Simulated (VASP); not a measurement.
# LiGeN (P-6m2) in VASP: a series of runs

LiGeN is run at these levels: PBE; tasks: single point.

Program: VASP 6.6.1. These are calculated values, not measurements. Logs are shortened: lines on timing, memory, paths and dates and some standing lists are left out, and cuts for length are marked.

**1. The cell of the first run**

Symmetry: P-6m2, No. 187, hexagonal system. Conventional cell: a = 3.853 Å, b = 3.853 Å, c = 2.972 Å, α = 90.00°, β = 90.00°, γ = 120.00°. Li (site symmetry -6m2) has 3 Ge at 2.22 Å and 6 N at 2.68 Å and 2 Li at 2.97 Å within 3.0 Å. Within 3.0 Å of Ge (site symmetry -6m2) lie 3 Li at 2.22 Å and 6 N at 2.68 Å and 2 Ge at 2.97 Å. N (site symmetry -6m2) has 6 Ge at 2.68 Å and 6 Li at 2.68 Å and 2 N at 2.97 Å within 3.5 Å.

The cell was generated, and may not be a known phase.

**2. Single point, PBE**

INCAR reads:

```
  PREC = Accurate
  ENCUT = 750
  EDIFF = 1E-6
  ISMEAR = 0
  SIGMA = 0.15
  LREAL = F
  LASPH = T
  NELM = 120
  ALGO = Normal
  ISIF = 2
  LWAVE = F
  LCHARG = F
  GGA = PE
  NBANDS = 18
  GGA_COMPAT = F
```

KPOINTS reads:

```
Automatic mesh
0
Gamma
  5 5 4
```

POSCAR reads:

```
LiGeN
1.0
    3.8526269328      0.0000000000      0.0000000000
   -1.9263134664      3.3364727951      0.0000000000
    0.0000000000      0.0000000000      2.9721404071
Li Ge N
1 1 1
Direct
    0.3333333333      0.6666666667      0.5000000000
    0.6666666667      0.3333333333      0.5000000000
    0.0000000000      0.0000000000      0.0000000000
```

Potentials or basis: VASP PAW PBE potentials, release 64 (Li_sv, Ge_d, N).

On the command line:

```sh
$ cat potpaw_PBE.64/Li_sv/POTCAR potpaw_PBE.64/Ge_d/POTCAR potpaw_PBE.64/N/POTCAR > POTCAR
$ mpirun -np 1 vasp_std > vasp.out
```

OUTCAR:

```text
PREC = Accurate
   ENCUT = 750
   EDIFF = 1E-6
   ISMEAR = 0
   LREAL = F
   LASPH = T
   NELM = 120
   ISIF = 2
   GGA = PE

 ion  position               nearest neighbor table
   1  0.333  0.667  0.500-   2 2.22   2 2.22   2 2.22
   2  0.667  0.333  0.500-   1 2.22   1 2.22   1 2.22
   3  0.000  0.000  0.000-

  LATTYP: Found a hexagonal cell.
 ALAT       =     3.8526269328
 C/A-ratio  =     0.7714581398

  Lattice vectors:

 A1 = (   3.8526269328,   0.0000000000,   0.0000000000)
 A2 = (  -1.9263134664,   3.3364727951,   0.0000000000)
 A3 = (   0.0000000000,   0.0000000000,   2.9721404071)

Analysis of symmetry for initial positions (statically):
=====================================================================
 Subroutine PRICEL returns:
 Original cell was already a primitive cell.

 Routine SETGRP: Setting up the symmetry group for a
 hexagonal supercell.

 Subroutine GETGRP returns: Found 12 space group operations
 (whereof 12 operations were pure point group operations)
 out of a pool of 24 trial point group operations.

The static configuration has the point symmetry D_3h.

Analysis of symmetry for dynamics (positions and initial velocities):
=====================================================================
 Subroutine PRICEL returns:
 Original cell was already a primitive cell.

 Routine SETGRP: Setting up the symmetry group for a
 hexagonal supercell.

 Subroutine GETGRP returns: Found 12 space group operations
 (whereof 12 operations were pure point group operations)
 out of a pool of 24 trial point group operations.

The dynamic configuration has the point symmetry D_3h.

 Subroutine INISYM returns: Found 12 space group operations
 (whereof 12 operations are pure point group operations),
 and found     1 'primitive' translations

----------------------------------------------------------------------------------------

                                     Primitive cell

  volume of cell :      38.2044

  direct lattice vectors                    reciprocal lattice vectors
     3.852626933  0.000000000  0.000000000     0.259563155  0.149858857  0.000000000
    -1.926313466  3.336472795  0.000000000     0.000000000  0.299717714  0.000000000
     0.000000000  0.000000000  2.972140407     0.000000000  0.000000000  0.336457860

  length of vectors
     3.852626933  3.852626933  2.972140407     0.299717714  0.299717714  0.336457860

  position of ions in fractional coordinates (direct lattice)
     0.333333333  0.666666667  0.500000000
     0.666666667  0.333333333  0.500000000
     0.000000000  0.000000000  0.000000000

  ion indices of the primitive-cell ions
   primitive index   ion index
                 1           1
                 2           2
                 3           3

----------------------------------------------------------------------------------------

 KPOINTS: Automatic mesh

Automatic generation of k-mesh.
 Grid dimensions read from file:
 generate k-points for:    5    5    4

 Generating k-lattice:

  Cartesian coordinates                     Fractional coordinates (reciprocal lattice)
     0.051912631  0.029971771  0.000000000     0.200000000  0.000000000  0.000000000
     0.000000000  0.059943543  0.000000000     0.000000000  0.200000000  0.000000000
     0.000000000  0.000000000  0.084114465     0.000000000  0.000000000  0.250000000

  Length of vectors
     0.059943543  0.059943543  0.084114465

  Shift w.r.t. Gamma in fractional coordinates (k-lattice)
     0.000000000  0.000000000  0.000000000

 Subroutine IBZKPT returns following result:
 ===========================================

 Found     15 irreducible k-points:

 Following reciprocal coordinates:
            Coordinates               Weight
  0.000000  0.000000  0.000000      1.000000
  0.200000  0.000000  0.000000      6.000000
  0.400000  0.000000  0.000000      6.000000
  0.200000  0.200000  0.000000      6.000000
  0.400000  0.200000  0.000000      6.000000
  0.000000  0.000000  0.250000      2.000000
  0.200000  0.000000  0.250000     12.000000
  0.400000  0.000000  0.250000     12.000000
  0.200000  0.200000  0.250000     12.000000
  0.400000  0.200000  0.250000     12.000000
  0.000000  0.000000  0.500000      1.000000
  0.200000  0.000000  0.500000      6.000000
  0.400000  0.000000  0.500000      6.000000
  0.200000  0.200000  0.500000      6.000000
  0.400000  0.200000  0.500000      6.000000
   k-points           NKPTS =     15   k-points in BZ     NKDIM =     15   number of bands    NBANDS=     18
   number of dos      NEDOS =    301   number of ions     NIONS =      3
   total plane-waves  NPLWV =  36288
   dimension x,y,z NGX =    36 NGY =   36 NGZ =   28
   dimension x,y,z NGXF=    72 NGYF=   72 NGZF=   56
   ions per type =               1   1   1
   NGX,Y,Z   is equivalent  to a cutoff of  15.53, 15.53, 15.66 a.u.
   NGXF,Y,Z  is equivalent  to a cutoff of  31.07, 31.07, 31.32 a.u.
 SYSTEM =  unknown system
   PREC   = accura    normal or accurate (medium, high low for compatibility)
   ISTART =      0    job   : 0-new  1-cont  2-samecut
   ICHARG =      2    charge: 1-file 2-atom 10-const
   ISPIN  =      1    spin polarized calculation?
   LNONCOLLINEAR =      F non collinear calculations
   LSORBIT =      F    spin-orbit coupling
   LASPH  =      T    aspherical Exc in radial PAW
   ENCUT  =  750.0 eV  55.12 Ry    7.42 a.u.   8.60  8.60  6.64*2*pi/ulx,y,z
   NELM   =    120;   NELMIN=  2; NELMDL= -5     # of ELM steps
   EDIFF  = 0.1E-05   stopping-criterion for ELM
   LREAL  =      F    real-space projection
   EDIFFG = 0.1E-04   stopping-criterion for IOM
   NSW    =      0    number of steps for IOM
   IBRION =     -1    ionic relax: 0-MD 1-quasi-New 2-CG
   NFREE  =      0    steps in history (QN), initial steepest desc. (CG)
   ISIF   =      2    stress and relaxation
   ISYM   =      2    0-nonsym 1-usesym 2-fastsym
   POTIM  = 0.5000    time-step for ionic-motion
   TEBEG  =    0.0;   TEEND  =   0.0 temperature during run
   PSTRESS=    0.0 pullay stress
   NELECT =      22.0000    total number of electrons
   NUPDOWN=      -1.0000    fix difference up-down
   EMIN   =  10.00;   EMAX   =-10.00  energy-range for DOS
   EFERMI =   0.00;   METHOD = LEGACY
   ISMEAR =     0;   SIGMA  =   0.15  broadening in eV -4-tet -1-fermi 0-gaus
   EFERMI_NEDOS =   21; number of points for ismear=-14 and -15
   IALGO  =     38    algorithm
   IMIX   =      4    mixing-type and parameters
     AMIX     =   0.40;   BMIX     =  1.00
     AMIX_MAG =   1.60;   BMIX_MAG =  1.00
  volume/ion in A,a.u.               =      12.73        85.94
  Fermi-wavevector in a.u.,A,eV,Ry     =   1.362002  2.573811 25.239483  1.855050
  Thomas-Fermi vector in A             =   2.488529
   LORBIT       =      0    0 simple, 1 ext, 2 COOP (PROOUT), +10 PAW based schemes
   GGA     = PE    functional components
   LHFCALC =     F    Hartree Fock is set to
   AEXX    =    0.0000 exact exchange contribution
   IVDW    =     0    specifies the selected vdW correction
   LEPSILON=     F    determine dielectric tensor
   LRPA    =     F    only Hartree local field effects (RPA)
 non-spin polarized calculation
 Gauss-broadening in eV      SIGMA  =   0.15
  energy-cutoff  :      750.00
  volume of cell :       38.20
 maximum number of plane-waves:      1796
 NGX is ok and might be reduce to    36
   NGX = 17   NGY = 17   NGZ = 13

 number of electron      22.0000007 magnetization

 Free energy of the ion-electron system (eV)
  ---------------------------------------------------
  ext. energy  EPLUGINS =         0.00000000
  ---------------------------------------------------
  free energy    TOTEN  =       -11.31256680 eV

  energy without entropy =      -11.29904805  energy(sigma->0) =      -11.30580742

 E-fermi :   5.1646     XC(G=0): -10.5645

 val. band max:        5.1411651315   @ k =   0.4000   0.2000   0.0000
 cond. band min:       5.1901799740   @ k =   0.4000   0.2000   0.5000
 fundamental gap:      0.0490148425
 Fermi energy:         5.1645771428

 k-point     1 :       0.0000    0.0000    0.0000
  band No.  band energies     occupation
      1     -41.9360      2.00000
      2     -20.3076      2.00000
      3     -20.2781      2.00000
      4     -20.2781      2.00000
      5     -20.2258      2.00000
      6     -20.2258      2.00000
[... 10 lines left out ...]
     17      14.9712      0.00000
     18      14.9712      0.00000

 k-point     2 :       0.2000    0.0000    0.0000
  band No.  band energies     occupation
      1     -41.9354      2.00000
      2     -20.3076      2.00000
      3     -20.2762      2.00000
      4     -20.2747      2.00000
      5     -20.2267      2.00000
      6     -20.2260      2.00000
[... 10 lines left out ...]
     17      15.3105      0.00000
     18      15.6101      0.00000

 k-point     3 :       0.4000    0.0000    0.0000
  band No.  band energies     occupation
      1     -41.9346      2.00000
      2     -20.3072      2.00000
      3     -20.2733      2.00000
      4     -20.2691      2.00000
      5     -20.2283      2.00000
      6     -20.2263      2.00000
[... 10 lines left out ...]
     17      16.6480      0.00000
     18      16.7679      0.00000

 k-point     4 :       0.2000    0.2000    0.0000
  band No.  band energies     occupation
      1     -41.9347      2.00000
      2     -20.3072      2.00000
      3     -20.2741      2.00000
      4     -20.2699      2.00000
      5     -20.2278      2.00000
      6     -20.2265      2.00000
[... 186 lines left out ...]
      4     -20.2637      2.00000
      5     -20.2585      2.00000
      6     -20.2168      2.00000
[... 10 lines left out ...]
     17      16.4286      0.00000
     18      17.8888      0.00000

 k-point    14 :       0.2000    0.2000    0.5000
  band No.  band energies     occupation
      1     -41.9264      2.00000
      2     -20.2697      2.00000
      3     -20.2663      2.00000
      4     -20.2623      2.00000
      5     -20.2590      2.00000
      6     -20.2169      2.00000
[... 10 lines left out ...]
     17      15.5787      0.00000
     18      16.6222      0.00000

 k-point    15 :       0.4000    0.2000    0.5000
  band No.  band energies     occupation
      1     -41.9260      2.00000
      2     -20.2683      2.00000
      3     -20.2636      2.00000
      4     -20.2635      2.00000
      5     -20.2601      2.00000
      6     -20.2166      2.00000
[... 10 lines left out ...]
     17      16.0778      0.00000
     18      19.0514      0.00000

------------------------ aborting loop because EDIFF is reached ----------------------------------------

  FORCE on cell =-STRESS in cart. coord.  units (eV):
  Direction    XX          YY          ZZ          XY          YZ          ZX
  --------------------------------------------------------------------------------------
  -------------------------------------------------------------------------------------
  Total        0.1539809      0.1539809     -0.0746869      0.0000000      0.0000000      0.0000000
  in kB        6.4574889      6.4574889     -3.1321418      0.0000000      0.0000000      0.0000000
  external PRESSURE =       3.2609453 kB  Pullay stress =       0.0000000 kB

 VOLUME and BASIS-vectors are now :
 -----------------------------------------------------------------------------
  energy-cutoff  :      750.00
  volume of cell :       38.20
      direct lattice vectors                 reciprocal lattice vectors
     3.852626933  0.000000000  0.000000000     0.259563155  0.149858857  0.000000000
    -1.926313466  3.336472795  0.000000000     0.000000000  0.299717714  0.000000000
     0.000000000  0.000000000  2.972140407     0.000000000  0.000000000  0.336457860

 POSITION                                       TOTAL-FORCE (eV/Angst)
 -----------------------------------------------------------------------------------
     -0.00000      2.22432      1.48607         0.000000     -0.000000      0.000000
      1.92631      1.11216      1.48607        -0.000000      0.000000      0.000000
      0.00000      0.00000      0.00000         0.000000      0.000000      0.000000
 -----------------------------------------------------------------------------------
    total drift:                                0.000001     -0.000001     -0.000000

  FREE ENERGIE OF THE ION-ELECTRON SYSTEM (eV)
  ---------------------------------------------------
  free  energy   TOTEN  =       -11.3125668045 eV

  energy  without entropy=      -11.2990480454  energy(sigma->0) =      -11.30580742
```

Wall time 18 s (1 thread of Intel Xeon (Emerald Rapids), shared host); peak memory 0.18 GiB.

What came out:

```
Free energy            : -11.3126 eV
Pressure               : 0.3 GPa
Band gap on the k mesh : zero (bands 11 and 12 overlap by 0.08 eV)
```

Caveat: the k points lie up to 0.53 Å⁻¹ apart.

(Continued in part 2 of 2.)

The gap in the log of VASP goes by the Fermi energy; the results here count the filled bands.